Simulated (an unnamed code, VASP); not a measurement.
This is a calculation of Te for VASP 6.6.1.

Contents of INCAR:

```
PREC = Accurate
ENCUT = 600
EDIFF = 1E-6
ISMEAR = -1
SIGMA = 0.05
LREAL = False
LASPH = True
NELM = 60
ALGO = Normal
ISIF = 3
LWAVE = False
LCHARG = False
GGA = PE
IVDW = 13
IBRION = 2
NSW = 60
EDIFFG = -0.01
```

Contents of KPOINTS:

```
regular mesh
0
Gamma
  7 7 5
```

The input POSCAR:

```
Te
1.0
    4.4540000000      0.0000000000      0.0000000000
   -2.2270000000      3.8572771485      0.0000000000
    0.0000000000      0.0000000000      5.9240000000
Te
3
Direct
    0.7310000000      0.7310000000      0.0000000000
    0.0000000000      0.2690000000      0.6666666667
    0.2690000000      0.0000000000      0.3333333333
```

Potentials or basis: VASP PAW PBE potentials, release 64 (Te).

Command:

```console
$ cat potpaw_PBE.64/Te/POTCAR > POTCAR
$ mpirun -np 1 vasp_std > vasp.out
```

Q: Set up the same calculation for the unnamed code. Potentials there: unnamed-code PAW.

A: As run (the cutoff follows the program's own potentials):

File input.yaml:

```yaml
crystal:
  lattice:
    - [4.454, 0.0, 0.0]
    - [-2.227, 3.8572771485, 0.0]
    - [0.0, 0.0, 5.924]
  atoms:
    - { symbol: Te, position: [0.731, 0.731, 0.0] }
    - { symbol: Te, position: [0.0, 0.269, 0.6666666667] }
    - { symbol: Te, position: [0.269, 0.0, 0.3333333333] }
hamiltonian:
  xc: pbe
  pseudopotentials: { kind: paw }
  dispersion: d4
kpoints:
  mp_grid: { grid: [7, 7, 5] }
scf:
  occupations: { method: fermi_dirac, width: 0.05 }
output:
  forces: true
  stress: true
  eigenvalues: true
relax:
  f_tol: 0.01
  max_steps: 40
  cell: { stress_tol: 0.05 }
```

Potentials or basis: unnamed-code PAW.

Launch:

```bash
$ dft run input.yaml --threads 2 --pin off --max-ram 5632MiB --backend cpu --events-out ev --progress --plain --runs-dir out
```

Both were run:

|  | VASP | unnamed code | unnamed code less VASP |
| --- | --- | --- | --- |
| gap on the k mesh at the Fermi level, each at its own relaxed structure (eV) | 0.49 | 0.49 | +0.003 |
| relaxed volume (Å³/atom) | 32.07 | 32.09 | +0.017 |
| relaxed length of the cell vector where the two differ most in proportion (Å) | 4.315 | 4.317 | +0.0015 |

VASP's potentials hold 18 valence electrons a cell and the unnamed code's 48, so a difference there can come from the potentials and not from the codes.

Spin-orbit coupling is off throughout. Noted on the unnamed code's run: odd divisions of the mesh miss points on the zone boundary, where band edges often lie, so the gap on the mesh can be too wide; the plane-wave basis is chosen anew once the cell has moved, so the energies of steps on either side of that aren't comparable.

How long it took:

|  | VASP | unnamed code |
| --- | --- | --- |
| wall time | not given | 20 s |
| run on | 1 core | 2 threads |
| processor | Intel Xeon Platinum 8488C (Sapphire Rapids) | Intel Xeon at 2.7 GHz |
| launch command | `mpirun -np 1 vasp_std > vasp.out` | `dft run input.yaml --threads 2 --pin off --max-ram 5632MiB --backend cpu --events-out ev --progress --plain --runs-dir out` |

Each run was timed once on a shared host, so it is rough. The unnamed code's time covers its whole relaxation, of 6 steps. The unnamed code was a development build.
